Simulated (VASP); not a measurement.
# CsBr (Fm-3m) in VASP: settings compared

CsBr is run at these levels: PBE+D4, PBE+D3(BJ), PBE; tasks: single point.

Program: VASP 6.6.1. These are calculated values, not measurements. Logs are shortened: lines on timing, memory, paths and dates and some standing lists are left out, and cuts for length are marked.

### Step 1. The cell of the first run

It takes space group Fm-3m (No. 225, cubic). The conventional cell has a = 7.296 Å, b = 7.296 Å, c = 7.296 Å, α = 90.00°, β = 90.00°, γ = 90.00°. Within 4.8 Å of Cs (site symmetry m-3m) lie 6 Br at 3.65 Å. Br (site symmetry m-3m) has 6 Cs at 3.65 Å within 4.8 Å.

### Step 2. Single point, PBE+D4

Input file INCAR:

```
SYSTEM = CsBr
PREC = Accurate
ENCUT = 500
EDIFF = 1E-6
ISMEAR = -1
SIGMA = 0.05
LREAL = .FALSE.
LASPH = .TRUE.
NELM = 120
ALGO = Normal
ISIF = 2
LWAVE = .FALSE.
LCHARG = .TRUE.
GGA = PE
IVDW = 13
LELF = .TRUE.
LVHAR = .TRUE.
NBANDS = 15
GGA_COMPAT = .FALSE.
```

Input file KPOINTS:

```
Automatic mesh
0
G
  6 6 6
  0 0 0
```

Input file POSCAR:

```
CsBr
1.0
    0.0000000000      3.6478514611      3.6478514611
    3.6478514611      0.0000000000      3.6478514611
    3.6478514611      3.6478514611      0.0000000000
Cs Br
1 1
Direct
    0.0000000000      0.0000000000      0.0000000000
    0.5000000000      0.5000000000      0.5000000000
```

Potentials or basis: VASP PAW PBE potentials, release 64 (Cs_sv, Br).

Run with:

```
$ cat potpaw_PBE.64/Cs_sv/POTCAR potpaw_PBE.64/Br/POTCAR > POTCAR
$ mpirun -np 1 vasp_std > vasp.out
```

OUTCAR:

```text
SYSTEM = CsBr
   PREC = Accurate
   ENCUT = 500
   EDIFF = 1E-6
   ISMEAR = -1
   LREAL = .FALSE.
   LASPH = .TRUE.
   NELM = 120
   ISIF = 2
   GGA = PE
   IVDW = 13

 ion  position               nearest neighbor table
   1  0.000  0.000  0.000-
   2  0.500  0.500  0.500-

  LATTYP: Found a face centered cubic cell.
 ALAT       =     7.2957029222

  Lattice vectors:

 A1 = (   0.0000000000,   3.6478514611,   3.6478514611)
 A2 = (   3.6478514611,   0.0000000000,   3.6478514611)
 A3 = (   3.6478514611,   3.6478514611,   0.0000000000)

Analysis of symmetry for initial positions (statically):
=====================================================================
 Subroutine PRICEL returns:
 Original cell was already a primitive cell.

 Routine SETGRP: Setting up the symmetry group for a
 face centered cubic supercell.

 Subroutine GETGRP returns: Found 48 space group operations
 (whereof 48 operations were pure point group operations)
 out of a pool of 48 trial point group operations.

The static configuration has the point symmetry O_h .

Analysis of symmetry for dynamics (positions and initial velocities):
=====================================================================
 Subroutine PRICEL returns:
 Original cell was already a primitive cell.

 Routine SETGRP: Setting up the symmetry group for a
 face centered cubic supercell.

 Subroutine GETGRP returns: Found 48 space group operations
 (whereof 48 operations were pure point group operations)
 out of a pool of 48 trial point group operations.

The dynamic configuration has the point symmetry O_h .

 Subroutine INISYM returns: Found 48 space group operations
 (whereof 48 operations are pure point group operations),
 and found     1 'primitive' translations

----------------------------------------------------------------------------------------

                                     Primitive cell

  volume of cell :      97.0826

  direct lattice vectors                    reciprocal lattice vectors
     0.000000000  3.647851461  3.647851461    -0.137066985  0.137066985  0.137066985
     3.647851461  0.000000000  3.647851461     0.137066985 -0.137066985  0.137066985
     3.647851461  3.647851461  0.000000000     0.137066985  0.137066985 -0.137066985

  length of vectors
     5.158841010  5.158841010  5.158841010     0.237406981  0.237406981  0.237406981

  position of ions in fractional coordinates (direct lattice)
     0.000000000  0.000000000  0.000000000
     0.500000000  0.500000000  0.500000000

  ion indices of the primitive-cell ions
   primitive index   ion index
                 1           1
                 2           2

----------------------------------------------------------------------------------------

 KPOINTS: Automatic mesh

Automatic generation of k-mesh.
 Grid dimensions read from file:
 generate k-points for:    6    6    6

 Generating k-lattice:

  Cartesian coordinates                     Fractional coordinates (reciprocal lattice)
    -0.022844497  0.022844497  0.022844497     0.166666667  0.000000000  0.000000000
     0.022844497 -0.022844497  0.022844497     0.000000000  0.166666667  0.000000000
     0.022844497  0.022844497 -0.022844497     0.000000000  0.000000000  0.166666667

  Length of vectors
     0.039567830  0.039567830  0.039567830

  Shift w.r.t. Gamma in fractional coordinates (k-lattice)
     0.000000000  0.000000000  0.000000000

 Subroutine IBZKPT returns following result:
 ===========================================

 Found     16 irreducible k-points:

 Following reciprocal coordinates:
            Coordinates               Weight
  0.000000  0.000000  0.000000      1.000000
  0.166667  0.000000  0.000000      8.000000
  0.333333  0.000000  0.000000      8.000000
  0.500000  0.000000  0.000000      4.000000
  0.166667  0.166667  0.000000      6.000000
  0.333333  0.166667  0.000000     24.000000
[... 8 lines left out ...]
 -0.333333  0.333333  0.166667     24.000000
 -0.333333  0.500000  0.166667     12.000000
   k-points           NKPTS =     16   k-points in BZ     NKDIM =     16   number of bands    NBANDS=     15
   number of dos      NEDOS =    301   number of ions     NIONS =      2
   total plane-waves  NPLWV =  64000
   dimension x,y,z NGX =    40 NGY =   40 NGZ =   40
   dimension x,y,z NGXF=    80 NGYF=   80 NGZF=   80
   ions per type =               1   1
   NGX,Y,Z   is equivalent  to a cutoff of  12.89, 12.89, 12.89 a.u.
   NGXF,Y,Z  is equivalent  to a cutoff of  25.78, 25.78, 25.78 a.u.
 SYSTEM =  CsBr
   PREC   = accura    normal or accurate (medium, high low for compatibility)
   ISTART =      0    job   : 0-new  1-cont  2-samecut
   ICHARG =      2    charge: 1-file 2-atom 10-const
   ISPIN  =      1    spin polarized calculation?
   LNONCOLLINEAR =      F non collinear calculations
   LSORBIT =      F    spin-orbit coupling
   LASPH  =      T    aspherical Exc in radial PAW
   ENCUT  =  500.0 eV  36.75 Ry    6.06 a.u.   9.41  9.41  9.41*2*pi/ulx,y,z
   NELM   =    120;   NELMIN=  2; NELMDL= -5     # of ELM steps
   EDIFF  = 0.1E-05   stopping-criterion for ELM
   LREAL  =      F    real-space projection
   EDIFFG = 0.1E-04   stopping-criterion for IOM
   NSW    =      0    number of steps for IOM
   IBRION =     -1    ionic relax: 0-MD 1-quasi-New 2-CG
   NFREE  =      0    steps in history (QN), initial steepest desc. (CG)
   ISIF   =      2    stress and relaxation
   ISYM   =      2    0-nonsym 1-usesym 2-fastsym
   POTIM  = 0.5000    time-step for ionic-motion
   TEBEG  =    0.0;   TEEND  =   0.0 temperature during run
   PSTRESS=    0.0 pullay stress
   NELECT =      16.0000    total number of electrons
   NUPDOWN=      -1.0000    fix difference up-down
   EMIN   =  10.00;   EMAX   =-10.00  energy-range for DOS
   EFERMI =   0.00;   METHOD = LEGACY
   ISMEAR =    -1;   SIGMA  =   0.05  broadening in eV -4-tet -1-fermi 0-gaus
   EFERMI_NEDOS =   21; number of points for ismear=-14 and -15
   IALGO  =     38    algorithm
   IMIX   =      4    mixing-type and parameters
     AMIX     =   0.40;   BMIX     =  1.00
     AMIX_MAG =   1.60;   BMIX_MAG =  1.00
  volume/ion in A,a.u.               =      48.54       327.57
  Fermi-wavevector in a.u.,A,eV,Ry     =   0.897569  1.696159 10.961255  0.805630
  Thomas-Fermi vector in A             =   2.020169
   LORBIT       =      0    0 simple, 1 ext, 2 COOP (PROOUT), +10 PAW based schemes
   GGA     = PE    functional components
   LHFCALC =     F    Hartree Fock is set to
   AEXX    =    0.0000 exact exchange contribution
   IVDW    =    13    specifies the selected vdW correction
   LEPSILON=     F    determine dielectric tensor
   LRPA    =     F    only Hartree local field effects (RPA)
 non-spin polarized calculation
  energy-cutoff  :      500.00
  volume of cell :       97.08
 maximum number of plane-waves:      2488
 NGX is ok and might be reduce to    40
   NGX = 19   NGY = 19   NGZ = 19

 number of electron      15.9999998 magnetization

 Free energy of the ion-electron system (eV)
  ---------------------------------------------------
  ext. energy  EPLUGINS =         0.00000000
  ---------------------------------------------------
  free energy    TOTEN  =        -6.09905785 eV

  energy without entropy =       -6.09905785  energy(sigma->0) =       -6.09905785

 E-fermi :  -0.4055     XC(G=0):  -7.0369

 val. band max:       -1.5641857998   @ k =   0.0000   0.0000   0.0000
 cond. band min:       2.7928476413   @ k =   0.0000   0.0000   0.0000
 fundamental gap:      4.3570334410
 Fermi energy:        -0.4055067934

 k-point     1 :       0.0000    0.0000    0.0000
  band No.  band energies     occupation
      1     -20.9258      2.00000
      2     -13.5990      2.00000
      3      -7.6879      2.00000
      4      -7.6879      2.00000
      5      -7.6879      2.00000
      6      -1.5642      2.00000
      7      -1.5642      2.00000
      8      -1.5642      2.00000
      9       2.7928      0.00000
     10       4.9037      0.00000
     11       4.9037      0.00000
     12       4.9037      0.00000
     13       5.6748      0.00000
     14       5.6748      0.00000
     15       8.4578      0.00000

 k-point     2 :       0.1667    0.0000    0.0000
  band No.  band energies     occupation
      1     -20.9208      2.00000
      2     -13.6086      2.00000
      3      -7.7026      2.00000
      4      -7.6898      2.00000
      5      -7.6898      2.00000
      6      -1.7767      2.00000
      7      -1.6587      2.00000
      8      -1.6587      2.00000
      9       3.3648      0.00000
     10       4.8306      0.00000
     11       5.1902      0.00000
     12       5.1902      0.00000
     13       6.0688      0.00000
     14       6.0688      0.00000
     15       9.2847      0.00000

 k-point     3 :       0.3333    0.0000    0.0000
  band No.  band energies     occupation
      1     -20.9106      2.00000
      2     -13.6279      2.00000
      3      -7.7321      2.00000
      4      -7.6934      2.00000
      5      -7.6934      2.00000
      6      -2.1239      2.00000
      7      -1.8347      2.00000
      8      -1.8347      2.00000
      9       4.6157      0.00000
     10       4.9551      0.00000
     11       5.9678      0.00000
     12       5.9678      0.00000
     13       7.0689      0.00000
     14       7.0689      0.00000
     15       9.2936      0.00000

 k-point     4 :       0.5000    0.0000    0.0000
  band No.  band energies     occupation
      1     -20.9055      2.00000
      2     -13.6376      2.00000
      3      -7.7470      2.00000
      4      -7.6951      2.00000
      5      -7.6951      2.00000
      6      -2.2720      2.00000
      7      -1.9171      2.00000
      8      -1.9171      2.00000
      9       5.1718      0.00000
     10       5.3707      0.00000
     11       6.6185      0.00000
     12       6.6185      0.00000
     13       8.2730      0.00000
     14       8.2879      0.00000
     15       8.3108      0.00000
[... 163 lines left out ...]
 k-point    14 :       0.5000    0.3333    0.1667
  band No.  band energies     occupation
      1     -20.9046      2.00000
      2     -13.6159      2.00000
      3      -7.8176      2.00000
      4      -7.8086      2.00000
      5      -7.7129      2.00000
      6      -2.0135      2.00000
      7      -1.8309      2.00000
      8      -1.6361      2.00000
      9       4.3482      0.00000
     10       4.9221      0.00000
     11       6.2859      0.00000
     12       6.7832      0.00000
     13       7.1744      0.00000
     14       7.8049      0.00000
     15       8.0939      0.00000

 k-point    15 :      -0.3333    0.3333    0.1667
  band No.  band energies     occupation
      1     -20.9014      2.00000
      2     -13.6151      2.00000
      3      -7.8560      2.00000
      4      -7.8477      2.00000
      5      -7.7019      2.00000
      6      -2.0200      2.00000
      7      -1.7551      2.00000
      8      -1.7252      2.00000
      9       4.9400      0.00000
     10       4.9401      0.00000
     11       6.0836      0.00000
     12       6.8145      0.00000
     13       7.3963      0.00000
     14       7.9945      0.00000
     15       8.6052      0.00000

 k-point    16 :      -0.3333    0.5000    0.1667
  band No.  band energies     occupation
      1     -20.9002      2.00000
      2     -13.6040      2.00000
      3      -7.9399      2.00000
      4      -7.8510      2.00000
      5      -7.7269      2.00000
      6      -1.8826      2.00000
      7      -1.6768      2.00000
      8      -1.6342      2.00000
      9       4.1391      0.00000
     10       5.6808      0.00000
     11       5.6867      0.00000
     12       6.7736      0.00000
     13       7.3788      0.00000
     14       7.8732      0.00000
     15       8.8030      0.00000

------------------------ aborting loop because EDIFF is reached ----------------------------------------

  DFT-D4 for vdW energy calculation

  Edisp (eV):   -0.25486

  FORCE on cell =-STRESS in cart. coord.  units (eV):
  Direction    XX          YY          ZZ          XY          YZ          ZX
  --------------------------------------------------------------------------------------
  -------------------------------------------------------------------------------------
  Total       0.01715     0.01715     0.01715    -0.00000    -0.00000     0.00000
  in kB       0.28298     0.28298     0.28298    -0.00000    -0.00000     0.00000
  external pressure =        0.28 kB  Pullay stress =        0.00 kB

 VOLUME and BASIS-vectors are now :
 -----------------------------------------------------------------------------
  energy-cutoff  :      500.00
  volume of cell :       97.08
      direct lattice vectors                 reciprocal lattice vectors
     0.000000000  3.647851461  3.647851461    -0.137066985  0.137066985  0.137066985
     3.647851461  0.000000000  3.647851461     0.137066985 -0.137066985  0.137066985
     3.647851461  3.647851461  0.000000000     0.137066985  0.137066985 -0.137066985

 POSITION                                       TOTAL-FORCE (eV/Angst)
 -----------------------------------------------------------------------------------
      0.00000      0.00000      0.00000         0.000000      0.000000      0.000000
      3.64785      3.64785      3.64785         0.000000      0.000000      0.000000
 -----------------------------------------------------------------------------------
    total drift:                                0.000000     -0.000000      0.000000

  FREE ENERGIE OF THE ION-ELECTRON SYSTEM (eV)
  ---------------------------------------------------
  free  energy   TOTEN  =        -6.3539176404 eV

  energy  without entropy=       -6.3539176404  energy(sigma->0) =       -6.35391764
```

Run time: 55 s. Hardware: 1 thread of Intel Xeon 8259CL, shared host; peak memory 0.24 GiB.

Results:

| Property | Result |
| --- | --- |
| Free energy | -6.3539 eV |
| Pressure | 0.0 GPa |
| Band gap on the k mesh | 4.36 eV, direct |
| Dispersion energy per atom | -0.127 eV |

Levels at points of the mesh, in eV from the valence-band top:
| k point | band 6 | band 7 | band 8 | band 9 | band 10 | band 11 |
| --- | --- | --- | --- | --- | --- | --- |
| (0.00, 0.00, 0.00) | 0.00 | 0.00 | 0.00 | 4.36 | 6.47 | 6.47 |
| (0.50, 0.00, 0.00) | -0.71 | -0.35 | -0.35 | 6.74 | 6.93 | 8.18 |
| (0.50, 0.50, 0.00) | -0.12 | -0.03 | -0.03 | 5.08 | 6.70 | 8.14 |

Caveat: spin-orbit coupling is left out, which moves the levels of the heavy elements. As with any semilocal functional, this PBE gap is likely too small.

(Continued in part 2 of 2.)
